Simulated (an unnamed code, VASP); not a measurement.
# One calculation of KSr3Mg, two programs

The input INCAR:

```
PREC = Accurate
ENCUT = 600
EDIFF = 1E-6
ISMEAR = 0
SIGMA = 0.1
LREAL = False
LASPH = True
NELM = 100
ALGO = Fast
ISIF = 3
LWAVE = False
LCHARG = False
GGA = PE
IBRION = 2
NSW = 100
EDIFFG = -0.01
```

Contents of KPOINTS:

```
Automatic mesh
0
Gamma
  6 6 6
```

Contents of POSCAR:

```
KSr3Mg
1.0
    7.8741769246      0.0000000000      0.0000000000
   -3.9370884623      6.8192372506      0.0000000000
    0.0000000000      0.0000000000      6.8560411662
K Sr Mg
1 3 1
Direct
    0.0000000000      0.0000000000      0.0000000000
    0.5000000000      0.0000000000      0.5000000000
    0.0000000000      0.5000000000      0.5000000000
    0.5000000000      0.5000000000      0.5000000000
    0.0000000000      0.0000000000      0.5000000000
```

Input for the unnamed code:

```yaml
crystal:
  lattice:
    - [7.8741769246, 0.0, 0.0]
    - [-3.9370884623, 6.8192372506, 0.0]
    - [0.0, 0.0, 6.8560411662]
  atoms:
    - { symbol: K, position: [0.0, 0.0, 0.0] }
    - { symbol: Sr, position: [0.5, 0.0, 0.5] }
    - { symbol: Sr, position: [0.0, 0.5, 0.5] }
    - { symbol: Sr, position: [0.5, 0.5, 0.5] }
    - { symbol: Mg, position: [0.0, 0.0, 0.5] }
basis:
  ecutwfc: 420
kpoints:
  mp_grid: { grid: [6, 6, 6] }
hamiltonian:
  xc: pbe
scf:
  occupations: { method: gaussian, width: 0.1 }
output:
  forces: true
  stress: true
  eigenvalues: true
  write_density: true
  write_potential: true
  elf: true
  volumetric_format: npy
relax:
  adjacent_minimum: "off"
  f_tol: 0.01
  max_steps: 80
  cell: { stress_tol: 0.05 }
```

Alike in both runs: task relaxation of cell and atoms; functional PBE; k mesh 6 × 6 × 6; occupations gaussian, width 0.1 eV; no spin polarisation.

|  | VASP | unnamed code |
| --- | --- | --- |
| version | VASP 6.6.1 | unnamed code |
| potentials or method | VASP PAW PBE potentials, release 64 (K_sv, Sr_sv, Mg) | scalar-relativistic, plane waves, PAW |
| plane-wave cutoff (eV) | 600 | 420 |
| valence electrons in the cell | 41 | 49 |

```tsv
	VASP	unnamed code	unnamed code less VASP
gap on the k mesh at the Fermi level, each at its own relaxed structure (eV)	none	none	-
relaxed volume (Å³/atom)	72.94	72.79	-0.150
relaxed length of the cell vector where the two differ most in proportion (Å)	7.842	7.836	-0.0062
```

A gap of «none» marks a metal or a gap that the smearing closes. VASP's potentials hold 41 valence electrons a cell and the unnamed code's 49, so a difference there can come from the potentials and not from the codes.

Cost of the runs:

|  | unnamed code | VASP |
| --- | --- | --- |
| wall time | 73 s | not given |
| run on | 1 thread | 1 core |
| processor | Arm Neoverse V1 | Intel Xeon Platinum 8375C (Ice Lake) |
| launch command | `dft run input.yaml --threads 1 --pin off --max-ram 2560MiB --backend cpu --events-out ev --progress --plain --runs-dir out` | `mpirun -np 1 vasp_std > vasp.out` |

Each time is that of a single run on a host shared with other jobs, which can slow it. The unnamed code's time covers its whole relaxation, of 4 steps. The unnamed code was a development build. These times show the scale of the cost.
